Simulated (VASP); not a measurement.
# Al (P6/mmm) in VASP: a series of runs

Al is run at these levels: BLYP; tasks: single point, relaxation of cell and atoms.

Everything below comes from runs of VASP 6.6.1. Logs are shortened: lines on timing, memory, paths and dates and some standing lists are left out, and cuts for length are marked.

## 1. The cell of the first run

It takes space group P6/mmm (No. 191, hexagonal). Conventional cell: a = 4.675 Å, b = 4.675 Å, c = 2.931 Å, α = 90.00°, β = 90.00°, γ = 120.00°. Al (site symmetry 6/mmm) has 14 Al at 2.93 to 3.07 Å within 3.9 Å. Al (site symmetry -6m2) has 11 Al at 2.70 to 3.07 Å within 3.6 Å.

## 2. Single point, BLYP

The input, INCAR:

```
SYSTEM = Al
PREC = Accurate
ENCUT = 500
EDIFF = 1E-6
ISMEAR = -1
SIGMA = 0.1
LREAL = .FALSE.
LASPH = .TRUE.
NELM = 120
ALGO = Normal
ISIF = 2
LWAVE = .FALSE.
LCHARG = .FALSE.
GGA = B5
ALDAX = 1.0
AGGAX = 1.0
AGGAC = 1.0
ALDAC = 0.0
NBANDS = 12
GGA_COMPAT = .FALSE.
```

The input, KPOINTS:

```
regular mesh
0
G
  8 8 11
  0 0 0
```

The input, POSCAR:

```
Al
1.0
    4.6750765470      0.0000000000      0.0000000000
   -2.3375382735      4.0487350543      0.0000000000
    0.0000000000      0.0000000000      2.9312486692
Al
3
Direct
    0.0000000000      1.0000000000      0.0000000000
    0.3333333333      0.6666666667      0.5000000000
    0.6666666667      0.3333333333      0.5000000000
```

Potentials or basis: VASP PAW PBE potentials, release 64 (Al).

On the command line:

```
$ cat potpaw_PBE.64/Al/POTCAR > POTCAR
$ mpirun -np 1 vasp_std > vasp.out
```

OUTCAR:

```text
SYSTEM = Al
   PREC = Accurate
   ENCUT = 500
   EDIFF = 1E-6
   ISMEAR = -1
   LREAL = .FALSE.
   LASPH = .TRUE.
   NELM = 120
   ISIF = 2
   GGA = B5

 ion  position               nearest neighbor table
   1  0.000  0.000  0.000-   2 3.07   3 3.07   2 3.07   3 3.07   2 3.07   2 3.07   3 3.07   3 3.07
                             3 3.07   3 3.07   2 3.07   2 3.07
   2  0.333  0.667  0.500-   3 2.70   3 2.70   3 2.70   1 3.07   1 3.07   1 3.07   1 3.07   1 3.07
                             1 3.07
   3  0.667  0.333  0.500-   2 2.70   2 2.70   2 2.70   1 3.07   1 3.07   1 3.07   1 3.07   1 3.07
                             1 3.07

  LATTYP: Found a hexagonal cell.
 ALAT       =     4.6750765470
 C/A-ratio  =     0.6269947967

  Lattice vectors:

 A1 = (   4.6750765470,   0.0000000000,   0.0000000000)
 A2 = (  -2.3375382735,   4.0487350543,   0.0000000000)
 A3 = (   0.0000000000,   0.0000000000,   2.9312486692)

Analysis of symmetry for initial positions (statically):
=====================================================================
 Subroutine PRICEL returns:
 Original cell was already a primitive cell.

 Routine SETGRP: Setting up the symmetry group for a
 hexagonal supercell.

 Subroutine GETGRP returns: Found 24 space group operations
 (whereof 24 operations were pure point group operations)
 out of a pool of 24 trial point group operations.

The static configuration has the point symmetry D_6h.

Analysis of symmetry for dynamics (positions and initial velocities):
=====================================================================
 Subroutine PRICEL returns:
 Original cell was already a primitive cell.

 Routine SETGRP: Setting up the symmetry group for a
 hexagonal supercell.

 Subroutine GETGRP returns: Found 24 space group operations
 (whereof 24 operations were pure point group operations)
 out of a pool of 24 trial point group operations.

The dynamic configuration has the point symmetry D_6h.

 Subroutine INISYM returns: Found 24 space group operations
 (whereof 24 operations are pure point group operations),
 and found     1 'primitive' translations

----------------------------------------------------------------------------------------

                                     Primitive cell

  volume of cell :      55.4831

  direct lattice vectors                    reciprocal lattice vectors
     4.675076547  0.000000000  0.000000000     0.213900241  0.123495362  0.000000000
    -2.337538273  4.048735054  0.000000000     0.000000000  0.246990723  0.000000000
     0.000000000  0.000000000  2.931248669     0.000000000  0.000000000  0.341151541

  length of vectors
     4.675076547  4.675076547  2.931248669     0.246990723  0.246990723  0.341151541

  position of ions in fractional coordinates (direct lattice)
     0.000000000  0.000000000  0.000000000
     0.333333333  0.666666667  0.500000000
     0.666666667  0.333333333  0.500000000

  ion indices of the primitive-cell ions
   primitive index   ion index
                 1           1
                 2           2
                 3           3

----------------------------------------------------------------------------------------

 KPOINTS: regular mesh

Automatic generation of k-mesh.
 Grid dimensions read from file:
 generate k-points for:    8    8   11

 Generating k-lattice:

  Cartesian coordinates                     Fractional coordinates (reciprocal lattice)
     0.026737530  0.015436920  0.000000000     0.125000000  0.000000000  0.000000000
     0.000000000  0.030873840  0.000000000     0.000000000  0.125000000  0.000000000
     0.000000000  0.000000000  0.031013776     0.000000000  0.000000000  0.090909091

  Length of vectors
     0.030873840  0.030873840  0.031013776

  Shift w.r.t. Gamma in fractional coordinates (k-lattice)
     0.000000000  0.000000000  0.000000000

 Subroutine IBZKPT returns following result:
 ===========================================

 Found     60 irreducible k-points:

 Following reciprocal coordinates:
            Coordinates               Weight
  0.000000  0.000000  0.000000      1.000000
  0.125000 -0.000000  0.000000      6.000000
  0.250000 -0.000000  0.000000      6.000000
  0.375000 -0.000000  0.000000      6.000000
  0.500000 -0.000000  0.000000      3.000000
  0.125000  0.125000  0.000000      6.000000
[... 16 lines left out ...]
  0.250000 -0.000000  0.181818     12.000000
  0.375000 -0.000000  0.181818     12.000000
 [... further k-points ...]
   k-points           NKPTS =     60   k-points in BZ     NKDIM =     60   number of bands    NBANDS=     12
   number of dos      NEDOS =    301   number of ions     NIONS =      3
   total plane-waves  NPLWV =  31104
   dimension x,y,z NGX =    36 NGY =   36 NGZ =   24
   dimension x,y,z NGXF=    72 NGYF=   72 NGZF=   48
   ions per type =               3
   NGX,Y,Z   is equivalent  to a cutoff of  12.80, 12.80, 13.61 a.u.
   NGXF,Y,Z  is equivalent  to a cutoff of  25.60, 25.60, 27.22 a.u.
 SYSTEM =  Al
   PREC   = accura    normal or accurate (medium, high low for compatibility)
   ISTART =      0    job   : 0-new  1-cont  2-samecut
   ICHARG =      2    charge: 1-file 2-atom 10-const
   ISPIN  =      1    spin polarized calculation?
   LNONCOLLINEAR =      F non collinear calculations
   LSORBIT =      F    spin-orbit coupling
   LASPH  =      T    aspherical Exc in radial PAW
   ENCUT  =  500.0 eV  36.75 Ry    6.06 a.u.   8.52  8.52  5.34*2*pi/ulx,y,z
   NELM   =    120;   NELMIN=  2; NELMDL= -5     # of ELM steps
   EDIFF  = 0.1E-05   stopping-criterion for ELM
   LREAL  =      F    real-space projection
   EDIFFG = 0.1E-04   stopping-criterion for IOM
   NSW    =      0    number of steps for IOM
   IBRION =     -1    ionic relax: 0-MD 1-quasi-New 2-CG
   NFREE  =      0    steps in history (QN), initial steepest desc. (CG)
   ISIF   =      2    stress and relaxation
   ISYM   =      2    0-nonsym 1-usesym 2-fastsym
   POTIM  = 0.5000    time-step for ionic-motion
   TEBEG  =    0.0;   TEEND  =   0.0 temperature during run
   PSTRESS=    0.0 pullay stress
   NELECT =       9.0000    total number of electrons
   NUPDOWN=      -1.0000    fix difference up-down
   EMIN   =  10.00;   EMAX   =-10.00  energy-range for DOS
   EFERMI =   0.00;   METHOD = LEGACY
   ISMEAR =    -1;   SIGMA  =   0.10  broadening in eV -4-tet -1-fermi 0-gaus
   EFERMI_NEDOS =   21; number of points for ismear=-14 and -15
   IALGO  =     38    algorithm
   IMIX   =      4    mixing-type and parameters
     AMIX     =   0.40;   BMIX     =  1.00
     AMIX_MAG =   1.60;   BMIX_MAG =  1.00
  volume/ion in A,a.u.               =      18.49       124.81
  Fermi-wavevector in a.u.,A,eV,Ry     =   0.892830  1.687204 10.845821  0.797145
  Thomas-Fermi vector in A             =   2.014829
   LORBIT       =      0    0 simple, 1 ext, 2 COOP (PROOUT), +10 PAW based schemes
   GGA     = B5    functional components
   LHFCALC =     F    Hartree Fock is set to
   AEXX    =    0.0000 exact exchange contribution
   IVDW    =     0    specifies the selected vdW correction
   LEPSILON=     F    determine dielectric tensor
   LRPA    =     F    only Hartree local field effects (RPA)
 non-spin polarized calculation
  energy-cutoff  :      500.00
  volume of cell :       55.48
 maximum number of plane-waves:      1432
 NGX is ok and might be reduce to    36
   NGX = 17   NGY = 17   NGZ = 11

 number of electron       9.0000000 magnetization

 Free energy of the ion-electron system (eV)
  ---------------------------------------------------
  ext. energy  EPLUGINS =         0.00000000
  ---------------------------------------------------
  free energy    TOTEN  =        -7.86877406 eV

  energy without entropy =       -7.81897157  energy(sigma->0) =       -7.84387282

 E-fermi :   7.2872     XC(G=0):  -9.2419

 val. band max:        7.2512515774   @ k =   0.2500   0.2500   0.0000
 cond. band min:       7.3080822470   @ k =   0.2500   0.1250   0.4545
 fundamental gap:      0.0568306696
 Fermi energy:         7.2872230449

 k-point     1 :       0.0000    0.0000    0.0000
  band No.  band energies     occupation
      1      -3.0288      2.00000
      2       5.5692      2.00000
      3       5.5692      2.00000
      4       5.7049      2.00000
      5       5.7049      2.00000
      6       5.8985      2.00000
      7       6.0269      1.99999
      8      12.7909      0.00000
      9      13.9960      0.00000
     10      19.7154      0.00000
     11      19.8462      0.00000
     12      20.2365      0.00000

 k-point     2 :       0.1250   -0.0000    0.0000
  band No.  band energies     occupation
      1      -2.8880      2.00000
      2       3.7257      2.00000
      3       4.7165      2.00000
      4       4.8896      2.00000
      5       6.8191      1.98163
      6       7.0699      1.79560
      7       8.0010      0.00159
      8      12.9128      0.00000
      9      14.1022      0.00000
     10      18.5804      0.00000
     11      18.6544      0.00000
     12      18.6901      0.00000

 k-point     3 :       0.2500   -0.0000    0.0000
  band No.  band energies     occupation
      1      -2.4661      2.00000
      2       1.9635      2.00000
      3       4.0615      2.00000
      4       4.2055      2.00000
      5       8.2572      0.00012
      6       8.5123      0.00001
      7      10.4479      0.00000
      8      13.2783      0.00000
      9      14.3563      0.00000
     10      16.3832      0.00000
     11      16.5548      0.00000
     12      17.1689      0.00000
[... 286 lines left out ...]
 k-point    23 :       0.2500   -0.0000    0.1818
  band No.  band energies     occupation
      1      -1.9040      2.00000
      2       2.5097      2.00000
      3       4.5822      2.00000
      4       4.7596      2.00000
      5       8.6360      0.00000
      6       8.7613      0.00000
      7       9.0009      0.00000
      8      10.8297      0.00000
      9      13.0994      0.00000
     10      14.8189      0.00000
     11      14.9273      0.00000
     12      16.8244      0.00000

 k-point    24 :       0.3750   -0.0000    0.1818
  band No.  band energies     occupation
      1      -1.2060      2.00000
      2       1.0070      2.00000
      3       4.1895      2.00000
      4       4.3483      2.00000
      5       9.2740      0.00000
      6      10.4240      0.00000
      7      10.4651      0.00000
      8      11.4720      0.00000
      9      13.6347      0.00000
     10      14.0101      0.00000
     11      14.3401      0.00000
     12      15.4352      0.00000

 [... further k-points ...]
[... 5 lines left out ...]
  --------------------------------------------------------------------------------------
  -------------------------------------------------------------------------------------
  Total        0.0288248      0.0288248      0.0279499      0.0000000     -0.0000000      0.0000000
  in kB        0.8323682      0.8323682      0.8071055      0.0000000     -0.0000000      0.0000000
  external PRESSURE =       0.8239473 kB  Pullay stress =       0.0000000 kB

 VOLUME and BASIS-vectors are now :
 -----------------------------------------------------------------------------
  energy-cutoff  :      500.00
  volume of cell :       55.48
      direct lattice vectors                 reciprocal lattice vectors
     4.675076547  0.000000000  0.000000000     0.213900241  0.123495362  0.000000000
    -2.337538273  4.048735054  0.000000000     0.000000000  0.246990723  0.000000000
     0.000000000  0.000000000  2.931248669     0.000000000  0.000000000  0.341151541

 POSITION                                       TOTAL-FORCE (eV/Angst)
 -----------------------------------------------------------------------------------
      0.00000      0.00000      0.00000         0.000000      0.000000      0.000000
     -0.00000      2.69916      1.46562        -0.000000      0.000000      0.000000
      2.33754      1.34958      1.46562         0.000000      0.000000     -0.000000
 -----------------------------------------------------------------------------------
    total drift:                               -0.000000     -0.000000     -0.000000

  FREE ENERGIE OF THE ION-ELECTRON SYSTEM (eV)
  ---------------------------------------------------
  free  energy   TOTEN  =        -7.8687740585 eV

  energy  without entropy=       -7.8189715720  energy(sigma->0) =       -7.84387282
```

It took 43 s on 1 thread of Intel Xeon 8259CL, shared host; peak memory 0.18 GiB.

Results:

```yaml
Free_energy: -7.8688 eV
Pressure: 0.1 GPa
```

Caveat: the PAW data sets were made with another functional, which shifts forces and pressure a little.

## 3. Relaxation of cell and atoms, BLYP

This run uses another cell than the first one, of 16.60 Å³/atom, 0.898 times its volume.

The input, INCAR:

```
PREC = Accurate ; ENCUT = 500
EDIFF = 1E-7 ; ISMEAR = -1
SIGMA = 0.1 ; LREAL = False
LASPH = True ; NELM = 120
ALGO = Normal ; ISIF = 3
LWAVE = False ; LCHARG = False
GGA = B5 ; ALDAX = 1.0
AGGAX = 1.0 ; AGGAC = 1.0
ALDAC = 0.0 ; IBRION = 2
NSW = 80 ; EDIFFG = -0.01
GGA_COMPAT = False ; NELMIN = 4
```

The input, KPOINTS:

```
regular mesh
0
Gamma
  8 8 11
```

The input, POSCAR:

```
Al
1.0
    4.5439481664      0.0000000000      0.0000000000
   -2.2719740832      3.9351745456      0.0000000000
    0.0000000000      0.0000000000      2.7854402260
Al
3
Direct
    0.0000000000      0.0000000000      0.0000000000
    0.3333333333      0.6666666667      0.5000000000
    0.6666666667      0.3333333333      0.5000000000
```

Potentials or basis: VASP PAW PBE potentials, release 64 (Al).

On the command line:

```
$ cat potpaw_PBE.64/Al/POTCAR > POTCAR
$ mpirun -np 1 vasp_std > vasp.out
```

Run time: 2.4 min. Hardware: 1 thread of Intel Xeon 8259CL, shared host; peak memory 0.16 GiB.

It converged, with:

| Item | Value |
| --- | --- |
| Free energy | -7.8687 eV |
| Relaxed volume | 18.50 Å³/atom |
| Relaxed cell | a = 4.676 Å, b = 4.676 Å, c = 2.931 Å, α = 90.00°, β = 90.00°, γ = 120.00° |
| Space group after relaxing (to 0.05 Å) | P6/mmm (No. 191) |
| Energy gained by relaxing | 36.2 meV/atom |
| Ionic steps | 7 |
| Pressure after relaxing | 0.1 GPa |

Step by step:
```
step  energy change (eV)  largest force (eV/Å)  pressure (GPa)  volume (Å³)
   1              0.0000                0.0000            6.57        49.81
   2             -0.1053                0.0000            0.56        54.87
   3             -0.1065                0.0000           -0.06        55.59
   4             -0.1065                0.0000            0.04        55.47
   5             -0.1075                0.0000            0.05        55.47
   6             -0.1085                0.0000            0.07        55.49
   7             -0.1086                0.0000            0.07        55.49
```

Final structure:
```xyz
3
Lattice="4.6757 0.0000 0.0000 -2.3379 4.0493 0.0000 0.0000 0.0000 2.9310" Properties=species:S:1:pos:R:3 pbc="T T T"
Al    4.6757    0.0000    0.0000
Al    0.0000    2.6995    1.4655
Al    2.3379    1.3498    1.4655
```

Levels at points of the mesh, in eV from the Fermi level:
```csv
k point,band 1,band 2,band 3,band 4,band 5,band 6,band 7,band 8
"(0.00, 0.00, 0.00)",-10.31,-1.72,-1.72,-1.58,-1.58,-1.39,-1.26,5.51
"(0.50, 0.00, 0.00)",-8.09,-8.06,-3.75,-3.64,4.43,4.62,4.79,4.85
```

Caveat: the bands computed are all filled at some k points, so no gap is given; the PAW data sets were made with another functional, which shifts forces and pressure a little.

## 4. Single point, BLYP (volume scaled by 0.88)

The input, INCAR:

```
SYSTEM = Al
  PREC = Accurate
  ENCUT = 520
  EDIFF = 1E-6
  ISMEAR = -1
  SIGMA = 0.1
  LREAL = .False.
  LASPH = .True.
  NELM = 100
  ALGO = Normal
  ISIF = 2
  LWAVE = .False.
  LCHARG = .False.
  GGA = B5
  ALDAX = 1.0
  AGGAX = 1.0
  AGGAC = 1.0
  ALDAC = 0.0
  NBANDS = 12
```

The input, KPOINTS:

```
Automatic mesh
0
Gamma
  9 9 12
  0 0 0
```

The input, POSCAR:

```
Al
1.0
    4.4800509201      0.0000000000      0.0000000000
   -2.2400254600      3.8798379070      0.0000000000
    0.0000000000      0.0000000000      2.8089686159
Al
3
Direct
    0.0000000000      1.0000000000      0.0000000000
    0.3333333333      0.6666666667      0.5000000000
    0.6666666667      0.3333333333      0.5000000000
```

On the command line:

```
$ cat potpaw_PBE.64/Al/POTCAR > POTCAR
$ mpirun -np 1 vasp_std > vasp.out
```

It took 36 s on 1 thread of Intel Xeon 6975P-C, shared host; peak memory 0.19 GiB.

The run converged. Its results:

| Item | Value |
| --- | --- |
| Free energy | -7.7129 eV |
| Pressure | 8.4 GPa |

Stress tensor (GPa, compression positive):
```
9.09 0.00 0.00
0.00 9.09 0.00
0.00 0.00 7.00
```

Levels at points of the mesh, in eV from the Fermi level:
```
           k point  band 2  band 3  band 4  band 5  band 6  band 7
(0.00, 0.00, 0.00)   -2.00   -2.00   -1.88   -1.88   -1.04   -0.92
(0.00, 0.00, 0.50)   -6.17    1.32    1.32    2.24    2.26    2.26
```

Caveat: the cell differs from its parent crystal (volume scaled by 0.88); the PAW data sets were made with another functional, which shifts forces and pressure a little.

## 5. Single point, BLYP (volume scaled by 0.92)

The input, INCAR:

```
PREC = Accurate ; ENCUT = 520
EDIFF = 1E-6 ; ISMEAR = -1
SIGMA = 0.1 ; LREAL = F
LASPH = T ; NELM = 80
ALGO = Normal ; ISIF = 2
LWAVE = F ; LCHARG = F
GGA = B5 ; ALDAX = 1.0
AGGAX = 1.0 ; AGGAC = 1.0
ALDAC = 0.0 ; NBANDS = 12
```

The input, KPOINTS:

```
Automatic mesh
0
Gamma
  9 9 12
```

The input, POSCAR:

```
Al
1.0
    4.5469272113      0.0000000000      0.0000000000
   -2.2734636056      3.9377544741      0.0000000000
    0.0000000000      0.0000000000      2.8508997025
Al
3
Direct
    0.0000000000      1.0000000000      0.0000000000
    0.3333333333      0.6666666667      0.5000000000
    0.6666666667      0.3333333333      0.5000000000
```

On the command line:

```
$ cat potpaw_PBE.64/Al/POTCAR > POTCAR
$ mpirun -np 1 vasp_std > vasp.out
```

It took 32 s on 1 thread of Intel Xeon 6975P-C, shared host; peak memory 0.19 GiB.

It converged, with:

```
Free energy : -7.8046 eV
Pressure    : 5.0 GPa
```

Stress tensor (GPa, compression positive):
```
5.53 0.00 0.00
0.00 5.53 0.00
0.00 0.00 3.86
```

Levels at points of the mesh, in eV from the Fermi level:
```
           k point  band 1  band 2  band 3  band 4  band 5  band 6  band 7  band 8
(0.00, 0.00, 0.00)  -10.84   -1.88   -1.88   -1.76   -1.76   -1.15   -1.02    5.92
(0.00, 0.00, 0.50)   -6.73   -5.97    1.28    1.28    2.17    2.31    2.31    2.59
```

Caveat: the cell differs from its parent crystal (volume scaled by 0.92); the PAW data sets were made with another functional, which shifts forces and pressure a little.

## 6. Summary

```tsv
task	cell	k mesh	cutoff (eV)	gap on the mesh (eV)	pressure (GPa)
single point	a = 4.675, b = 4.675, c = 2.931 Å, angles 90.0, 90.0, 120.0°, 3 atoms	8 × 8 × 11	500	none	0.1
relaxation of cell and atoms	relaxed from a = 4.544, b = 4.544, c = 2.785 Å, angles 90.0, 90.0, 120.0°, 3 atoms	8 × 8 × 11	500	-	0.1
single point	a = 4.480, b = 4.480, c = 2.809 Å, angles 90.0, 90.0, 120.0°, 3 atoms	9 × 9 × 12	520	none	8.4
single point	a = 4.547, b = 4.547, c = 2.851 Å, angles 90.0, 90.0, 120.0°, 3 atoms	9 × 9 × 12	520	none	5.0
```

Alike in all rows: level BLYP; potentials or basis VASP PAW PBE potentials, release 64 (Al); no spin polarisation; smearing fermi-dirac 0.1 eV.

Caveats: the PAW data sets were made with another functional, which shifts forces and pressure a little; the bands computed are all filled at some k points, so no gap is given (some runs).

Absolute energies hang on the potentials; compare differences alone.
